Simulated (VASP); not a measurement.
# AlRh in VASP: a series of runs

The runs below take AlRh through single point, with PBE.

Everything below comes from runs of VASP 6.6.1. Logs are shortened: lines on timing, memory, paths and dates and some standing lists are left out, and cuts for length are marked.

## (1) The cell of the first run

The cell holds a sheet with vacuum, 2 atoms: a = 3.882 Å, b = 3.882 Å, c = 14.000 Å, α = 90.00°, β = 90.00°, γ = 90.00°.

The cell was generated, and may not be a known phase.

## (2) Single point, PBE

INCAR

```
SYSTEM = AlRh
ALGO     = Normal         ! electronic algorithm
DIPOL    = 0.5 0.5 0.500
EDIFF    = 1E-6           ! SCF threshold, eV
ENCUT    = 400            ! plane-wave cutoff, eV
GGA      = PE             ! functional
GGA_COMPAT= .FALSE.      
IDIPOL   = 3            
ISIF     = 2              ! what is computed and relaxed
ISMEAR   = 0              ! smearing method
LASPH    = .TRUE.         ! aspherical terms in the spheres
LCHARG   = .FALSE.        ! write CHGCAR
LDIPOL   = .TRUE.       
LREAL    = .FALSE.        ! projectors in reciprocal space
LWAVE    = .FALSE.        ! write WAVECAR
NBANDS   = 16             ! bands
NELM     = 120            ! most SCF steps
NELMDL   = -8           
PREC     = Accurate       ! precision mode
SIGMA    = 0.1            ! smearing width, eV
```

KPOINTS

```
k-points
0
G
  4 4 1
  0 0 0
```

POSCAR

```
AlRh
1.0
    3.8815780000      0.0000000000      0.0000000000
    0.0000000000      3.8815780000      0.0000000000
    0.0000000000      0.0000000000     14.0000000000
Al Rh
1 1
Direct
    0.0000000000      0.0000000000      0.5000000000
    0.5000000000      0.5000000000      0.5000000000
```

Potentials or basis: VASP PAW PBE potentials, release 64 (Al, Rh_pv).

Started as:

```
> cat potpaw_PBE.64/Al/POTCAR potpaw_PBE.64/Rh_pv/POTCAR > POTCAR
> mpirun -np 1 vasp_std > vasp.out
```

OUTCAR:

```text
SYSTEM = AlRh
   EDIFF = 1E-6
   ENCUT = 400
   GGA = PE
   ISIF = 2
   ISMEAR = 0
   LASPH = .TRUE.
   LREAL = .FALSE.
   NELM = 120
   NELMDL = -8
   PREC = Accurate

 ion  position               nearest neighbor table
   1  0.000  0.000  0.500-   2 2.74   2 2.74   2 2.74   2 2.74
   2  0.500  0.500  0.500-   1 2.74   1 2.74   1 2.74   1 2.74

  LATTYP: Found a simple tetragonal cell.
 ALAT       =     3.8815780000
 C/A-ratio  =     3.6067805413

  Lattice vectors:

 A1 = (   3.8815780000,   0.0000000000,   0.0000000000)
 A2 = (   0.0000000000,   3.8815780000,   0.0000000000)
 A3 = (   0.0000000000,   0.0000000000,  14.0000000000)

Analysis of symmetry for initial positions (statically):
=====================================================================
 Subroutine PRICEL returns:
 Original cell was already a primitive cell.

 Routine SETGRP: Setting up the symmetry group for a
 simple tetragonal supercell.

 Subroutine GETGRP returns: Found 16 space group operations
 (whereof 16 operations were pure point group operations)
 out of a pool of 16 trial point group operations.

The static configuration has the point symmetry D_4h.

Analysis of symmetry for dynamics (positions and initial velocities):
=====================================================================
 Subroutine PRICEL returns:
 Original cell was already a primitive cell.

 Routine SETGRP: Setting up the symmetry group for a
 simple tetragonal supercell.

 Subroutine GETGRP returns: Found 16 space group operations
 (whereof 16 operations were pure point group operations)
 out of a pool of 16 trial point group operations.

The dynamic configuration has the point symmetry D_4h.

 Subroutine INISYM returns: Found 16 space group operations
 (whereof 16 operations are pure point group operations),
 and found     1 'primitive' translations

----------------------------------------------------------------------------------------

                                     Primitive cell

  volume of cell :     210.9331

  direct lattice vectors                    reciprocal lattice vectors
     3.881578000  0.000000000  0.000000000     0.257627182  0.000000000  0.000000000
     0.000000000  3.881578000  0.000000000     0.000000000  0.257627182  0.000000000
     0.000000000  0.000000000 14.000000000     0.000000000  0.000000000  0.071428571
[... 69 lines left out ...]
   IBRION =     -1    ionic relax: 0-MD 1-quasi-New 2-CG
   NFREE  =      0    steps in history (QN), initial steepest desc. (CG)
   ISIF   =      2    stress and relaxation
   ISYM   =      2    0-nonsym 1-usesym 2-fastsym
   POTIM  = 0.5000    time-step for ionic-motion
   TEBEG  =    0.0;   TEEND  =   0.0 temperature during run
   PSTRESS=    0.0 pullay stress
   NELECT =      18.0000    total number of electrons
   NUPDOWN=      -1.0000    fix difference up-down
   EMIN   =  10.00;   EMAX   =-10.00  energy-range for DOS
   EFERMI =   0.00;   METHOD = LEGACY
   ISMEAR =     0;   SIGMA  =   0.10  broadening in eV -4-tet -1-fermi 0-gaus
   EFERMI_NEDOS =   21; number of points for ismear=-14 and -15
   IALGO  =     38    algorithm
   IMIX   =      4    mixing-type and parameters
     AMIX     =   0.40;   BMIX     =  1.00
     AMIX_MAG =   1.60;   BMIX_MAG =  1.00
  volume/ion in A,a.u.               =     105.47       711.72
  Fermi-wavevector in a.u.,A,eV,Ry     =   0.720749  1.362018  7.067944  0.519479
  Thomas-Fermi vector in A             =   1.810281
   LORBIT       =      0    0 simple, 1 ext, 2 COOP (PROOUT), +10 PAW based schemes
   GGA     = PE    functional components
   LHFCALC =     F    Hartree Fock is set to
   AEXX    =    0.0000 exact exchange contribution
   IVDW    =     0    specifies the selected vdW correction
   LEPSILON=     F    determine dielectric tensor
   LRPA    =     F    only Hartree local field effects (RPA)
 non-spin polarized calculation
 Gauss-broadening in eV      SIGMA  =   0.10
  energy-cutoff  :      400.00
  volume of cell :      210.93
 maximum number of plane-waves:      3849
 NGX is ok and might be reduce to    28

 dipolmoment           0.000000      0.000000     -0.000000 electrons x Angstroem

 number of electron      18.0000006 magnetization

 dipolmoment           0.000000      0.000000      0.000000 electrons x Angstroem

 Free energy of the ion-electron system (eV)
  ---------------------------------------------------
  ext. energy  EPLUGINS =         0.00000000
  ---------------------------------------------------
  free energy    TOTEN  =        -8.94991956 eV

  energy without entropy =       -8.94180815  energy(sigma->0) =       -8.94586386

 E-fermi :  -2.7164     XC(G=0):  -3.0843

 val. band max:       -2.7200527299   @ k =   0.5000   0.5000   0.0000
 cond. band min:      -2.4404311739   @ k =   0.5000   0.0000   0.0000
 fundamental gap:      0.2796215561
 Fermi energy:        -2.7163754005

 k-point     1 :       0.0000    0.0000    0.0000
  band No.  band energies     occupation
      1     -47.6542      2.00000
      2     -47.6542      2.00000
      3     -47.0964      2.00000
      4      -8.3132      2.00000
      5      -4.3662      2.00000
      6      -3.7217      2.00000
[... 91 lines left out ...]
      3     -47.0956      2.00000
      4      -6.6416      2.00000
      5      -3.4476      2.00000
      6      -3.4476      2.00000
[... 8 lines left out ...]
     15       4.7334      0.00000
     16       4.7334      0.00000

------------------------ aborting loop because EDIFF is reached ----------------------------------------

 vacuum level on the upper side and lower side of the slab       (xc-potential included)        -0.150        -0.150

  FORCE on cell =-STRESS in cart. coord.  units (eV):
  Direction    XX          YY          ZZ          XY          YZ          ZX
  --------------------------------------------------------------------------------------
  -------------------------------------------------------------------------------------
  Total       -7.9402820     -7.9402820     -0.1239621      0.0000000      0.0000000     -0.0000000
  in kB      -60.3117370    -60.3117370     -0.9415748      0.0000000      0.0000000     -0.0000000
  external PRESSURE =     -40.5216830 kB  Pullay stress =       0.0000000 kB

 VOLUME and BASIS-vectors are now :
 -----------------------------------------------------------------------------
  energy-cutoff  :      400.00
  volume of cell :      210.93
      direct lattice vectors                 reciprocal lattice vectors
     3.881578000  0.000000000  0.000000000     0.257627182  0.000000000  0.000000000
     0.000000000  3.881578000  0.000000000     0.000000000  0.257627182  0.000000000
     0.000000000  0.000000000 14.000000000     0.000000000  0.000000000  0.071428571

 POSITION                                       TOTAL-FORCE (eV/Angst)
 -----------------------------------------------------------------------------------
      0.00000      0.00000      7.00000         0.000000      0.000000      0.000000
      1.94079      1.94079      7.00000         0.000000      0.000000      0.000000
 -----------------------------------------------------------------------------------
    total drift:                                0.000000      0.000000      0.000000

  FREE ENERGIE OF THE ION-ELECTRON SYSTEM (eV)
  ---------------------------------------------------
  free  energy   TOTEN  =        -8.9499195616 eV

  energy  without entropy=       -8.9418081539  energy(sigma->0) =       -8.94586386

 vacuum level on the upper side and lower side of the slab         1.934         1.934
```

stdout:

```text
POSCAR found type information on POSCAR AlRh
 POSCAR found :  2 types and       2 ions
 scaLAPACK will be used
 LDA part: xc-table for (Slater+PW92), standard interpolation
 POSCAR, INCAR and KPOINTS ok, starting setup
 FFT: planning ... GRIDC
 FFT: planning ... GRID_SOFT
 FFT: planning ... GRID
 WAVECAR not read
 entering main loop
```

Run time: 61 s. Hardware: 1 thread of Intel Xeon 8481C, shared host; peak memory 0.24 GiB.

What came out:

```
Free energy            : -8.9499 eV
Band gap on the k mesh : zero (filled and empty bands touch)
```

Caveat: the k points lie up to 0.40 Å⁻¹ apart.

## (3) Single point, PBE

This run uses another cell than the first one.

INCAR

```
SYSTEM = AlRh
  ALGO = Normal
  DIPOL = 0.5 0.5 0.294
  EDIFF = 1E-6
  ENCUT = 400
  GGA = PE
  GGA_COMPAT = .FALSE.
  IDIPOL = 3
  ISIF = 2
  ISMEAR = 0
  LASPH = .TRUE.
  LCHARG = .FALSE.
  LDIPOL = .TRUE.
  LREAL = .FALSE.
  LWAVE = .FALSE.
  NBANDS = 16
  NELM = 120
  NELMDL = -8
  PREC = Accurate
  SIGMA = 0.1
```

KPOINTS

```
k-points
0
G
  16 16 1
  0 0 0
```

POSCAR

```
AlRh
1.0
    3.3613193912      0.0000000000      0.0000000000
    0.0000000000      3.3613193912      0.0000000000
    0.0000000000      0.0000000000     23.8000000000
Al Rh
1 1
Direct
    0.0000000000      0.0000000000      0.2941176471
    0.5000000000      0.5000000000      0.2941176471
```

Potentials or basis: VASP PAW PBE potentials, release 64 (Al, Rh_pv).

Started as:

```
> cat potpaw_PBE.64/Al/POTCAR potpaw_PBE.64/Rh_pv/POTCAR > POTCAR
> mpirun -np 1 vasp_std > vasp.out
```

It took 1.7 min on 1 thread of Intel Xeon 8481C, shared host; peak memory 0.37 GiB.

It converged, with:

```yaml
Free_energy: -10.3886 eV
Band_gap_on_the_k_mesh: zero (bands 9 and 10 overlap by 0.24 eV)
```

Levels at points of the mesh, in eV from the Fermi level:
| k point | band 5 | band 6 | band 7 | band 8 | band 9 | band 10 | band 11 | band 12 | band 13 | band 14 |
| --- | --- | --- | --- | --- | --- | --- | --- | --- | --- | --- |
| (0.00, 0.00, 0.00) | -3.18 | -1.75 | -0.79 | -0.61 | -0.61 | -0.19 | 4.69 | 5.08 | 5.31 | 5.53 |
| (0.50, 0.00, 0.00) | -3.48 | -2.69 | -2.15 | -0.46 | -0.44 | 0.66 | 3.90 | 4.74 | 7.22 | 8.00 |
| (0.50, 0.50, 0.00) | -1.54 | -1.54 | -0.39 | -0.30 | 0.05 | 0.05 | 3.47 | 4.28 | 4.36 | 7.95 |

## (4) Single point, PBE

This run uses another cell than the first one.

INCAR

```
SYSTEM = AlRh
  PREC = Accurate
  ENCUT = 400
  EDIFF = 1E-6
  ISMEAR = 0
  SIGMA = 0.1
  LREAL = .False.
  LASPH = .True.
  NELM = 120
  ALGO = Normal
  ISIF = 2
  LWAVE = .False.
  LCHARG = .False.
  LDIPOL = .True.
  IDIPOL = 3
  DIPOL = 0.5 0.5 0.294
  GGA = PE
  NBANDS = 16
  GGA_COMPAT = .False.
  NELMDL = -8
```

KPOINTS

```
Automatic mesh
0
Gamma
  16 16 1
  0 0 0
```

POSCAR

```
AlRh
1.0
    3.3620527835      0.0000000000      0.0000000000
    0.0000000000      3.3620527835      0.0000000000
    0.0000000000      0.0000000000     23.8000000000
Al Rh
1 1
Direct
    0.0000000000      0.0000000000      0.2941176471
    0.5000000000      0.5000000000      0.2941176471
```

Potentials or basis: VASP PAW PBE potentials, release 64 (Al, Rh_pv).

Started as:

```
> cat potpaw_PBE.64/Al/POTCAR potpaw_PBE.64/Rh_pv/POTCAR > POTCAR
> mpirun -np 1 vasp_std > vasp.out
```

OUTCAR:

```text
SYSTEM = AlRh
   PREC = Accurate
   ENCUT = 400
   EDIFF = 1E-6
   ISMEAR = 0
   LREAL = .False.
   LASPH = .True.
   NELM = 120
   ISIF = 2
   GGA = PE
   NELMDL = -8

 ion  position               nearest neighbor table
   1  0.000  0.000  0.294-   2 2.38   2 2.38   2 2.38   2 2.38
   2  0.500  0.500  0.294-   1 2.38   1 2.38   1 2.38   1 2.38

  LATTYP: Found a simple tetragonal cell.
 ALAT       =     3.3620527835
 C/A-ratio  =     7.0790084310

  Lattice vectors:

[... 653 lines left out ...]

  FORCE on cell =-STRESS in cart. coord.  units (eV):
  Direction    XX          YY          ZZ          XY          YZ          ZX
  --------------------------------------------------------------------------------------
  -------------------------------------------------------------------------------------
  Total       -0.1440522     -0.1440522     -0.1252984      0.0000000     -0.0000000      0.0000000
  in kB       -0.8579156     -0.8579156     -0.7462253      0.0000000     -0.0000000      0.0000000
  external PRESSURE =      -0.8206855 kB  Pullay stress =       0.0000000 kB

 VOLUME and BASIS-vectors are now :
 -----------------------------------------------------------------------------
  energy-cutoff  :      400.00
  volume of cell :      269.02
      direct lattice vectors                 reciprocal lattice vectors
     3.362052783  0.000000000  0.000000000     0.297437329  0.000000000  0.000000000
     0.000000000  3.362052783  0.000000000     0.000000000  0.297437329  0.000000000
     0.000000000  0.000000000 23.800000000     0.000000000  0.000000000  0.042016807

 POSITION                                       TOTAL-FORCE (eV/Angst)
 -----------------------------------------------------------------------------------
      0.00000      0.00000      7.00000         0.000000      0.000000      0.000000
      1.68103      1.68103      7.00000         0.000000     -0.000000      0.000000
 -----------------------------------------------------------------------------------
    total drift:                                0.000000     -0.000000      0.000093

  FREE ENERGIE OF THE ION-ELECTRON SYSTEM (eV)
  ---------------------------------------------------
  free  energy   TOTEN  =       -10.3885816748 eV

  energy  without entropy=      -10.3864939875  energy(sigma->0) =      -10.38753783

 vacuum level on the upper side and lower side of the slab         1.578         1.578
```

OSZICAR:

```text
N       E                     dE             d eps       ncg     rms          rms(c)
DAV:   1     0.594427831188E+02    0.59443E+02   -0.82366E+03  1936   0.646E+02
DAV:   2    -0.784502007032E+01   -0.67288E+02   -0.62968E+02  1840   0.162E+02
DAV:   3    -0.107227666365E+02   -0.28777E+01   -0.28173E+01  1848   0.298E+01
[... 15 lines left out ...]
DAV:  19    -0.103885332715E+02   -0.11858E-03   -0.95480E-06  1616   0.759E-03    0.142E-03
DAV:  20    -0.103885719911E+02   -0.38720E-04   -0.29731E-06  1480   0.396E-03    0.491E-04
DAV:  21    -0.103885779408E+02   -0.59497E-05   -0.19530E-07  1352   0.128E-03    0.356E-04
DAV:  22    -0.103885812760E+02   -0.33352E-05   -0.93719E-08  1232   0.968E-04    0.103E-04
DAV:  23    -0.103885816748E+02   -0.39885E-06   -0.21505E-08  1264   0.419E-04
   1 F= -.10388582E+02 E0= -.10387538E+02  d E =-.208769E-02
```

stdout:

```text
POSCAR found type information on POSCAR AlRh
 POSCAR found :  2 types and       2 ions
 scaLAPACK will be used
 LDA part: xc-table for (Slater+PW92), standard interpolation
 POSCAR, INCAR and KPOINTS ok, starting setup
 FFT: planning ... GRIDC
 FFT: planning ... GRID_SOFT
 FFT: planning ... GRID
 WAVECAR not read
 entering main loop
```

Wall time 3.6 min (1 thread of Intel Xeon 8481C, shared host); peak memory 0.36 GiB.

What came out:

| Item | Value |
| --- | --- |
| Free energy | -10.3886 eV |
| Band gap on the k mesh | zero (bands 9 and 10 overlap by 0.24 eV) |

## (5) Overview

| cell | k mesh | gap on the mesh (eV) |
| --- | --- | --- |
| a = 3.882, b = 3.882, c = 14.000 Å, 2 atoms | 4 × 4 × 1 | none |
| a = 3.361, b = 3.361, c = 23.800 Å, 2 atoms | 16 × 16 × 1 | none |
| a = 3.362, b = 3.362, c = 23.800 Å, 2 atoms | 16 × 16 × 1 | none |

Alike in all rows: task single point; level PBE; potentials or basis VASP PAW PBE potentials, release 64 (Al, Rh_pv); no spin polarisation; cutoff (eV) 400; smearing gaussian 0.1 eV.

Caveats: some runs use coarse meshes.

Absolute energies hang on the potentials; compare differences alone.

The gap in the log of VASP goes by the Fermi energy; the results here count the filled bands.